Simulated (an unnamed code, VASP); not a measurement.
## Two plane-wave programs on TiAl

The input INCAR:

```
SYSTEM = TiAl
  ALGO = Fast
  EDIFF = 1E-6
  ENCUT = 520
  GGA = PS
  ISIF = 2
  ISMEAR = 0
  LASPH = .TRUE.
  LCHARG = .TRUE.
  LELF = .TRUE.
  LREAL = .FALSE.
  LVHAR = .TRUE.
  LWAVE = .FALSE.
  NBANDS = 14
  NELM = 60
  PREC = Accurate
  SIGMA = 0.15
```

Contents of KPOINTS:

```
k-points
0
G
  18 18 10
  0 0 0
```

POSCAR

```
TiAl
1.0
    2.8672622327      0.0000000000      0.0000000000
   -1.4336311163      2.4831219328      0.0000000000
    0.0000000000      0.0000000000      4.6780830000
Ti Al
1 1
Direct
   -0.0898888926     -0.0402718846      0.0000000000
    0.3333333333      0.6666666667      0.5000000000
```

Input for the unnamed code:

```yaml
crystal:
  lattice:
    - [2.8672622327, 0.0, 0.0]
    - [-1.4336311163, 2.4831219328, 0.0]
    - [0.0, 0.0, 4.678083]
  atoms:
    - { symbol: Ti, position: [-0.0898888926, -0.0402718846, 0.0] }
    - { symbol: Al, position: [0.3333333333, 0.6666666667, 0.5] }
basis:
  ecutwfc: 420
kpoints:
  mp_grid: { grid: [18, 18, 10] }
hamiltonian:
  xc: pbesol
scf:
  occupations: { method: gaussian, width: 0.15 }
output:
  forces: true
  stress: true
  eigenvalues: true
```

Alike in both runs: task single point; functional PBEsol; k mesh 18 × 18 × 10; occupations gaussian, width 0.15 eV; no spin polarisation.

```csv
,VASP,unnamed code
version,VASP 6.6.1,unnamed code
potentials or method,"VASP PAW PBE potentials, release 64 (Ti_sv, Al)","scalar-relativistic, plane waves, PAW"
plane-wave cutoff (eV),520,420
valence electrons in the cell,15,15
```

```csv
,VASP,unnamed code,unnamed code less VASP
gap on the k mesh at the Fermi level (eV),none,none,-
pressure (GPa),-2.5,-2.3,+0.14
"traceless stress, the component that is largest in VASP (GPa)",2.58,2.58,-0.001
rms of the force components (eV/Å),0.311,0.311,+0.0001
```

VASP's potentials were made for PBE, not for PBEsol. Atom by atom the forces differ by 0.000 eV/Å (rms over components). A gap of «none» marks a metal or a gap that the smearing closes. The functional is the same, so the differences come from potentials, cutoffs and numerics.

How long it took:

- unnamed code: 22 s of wall time on 1 thread of an AMD EPYC 7R43 (Zen 3), started by `dft run input.yaml --threads 1 --pin off --max-ram 2560MiB --backend cpu --events-out ev --progress --plain --runs-dir out`.

Each time is that of a single run on a host shared with other jobs, which can slow it. A time includes anything else that the run computed. The unnamed code was a development build. These times show the scale of the cost.
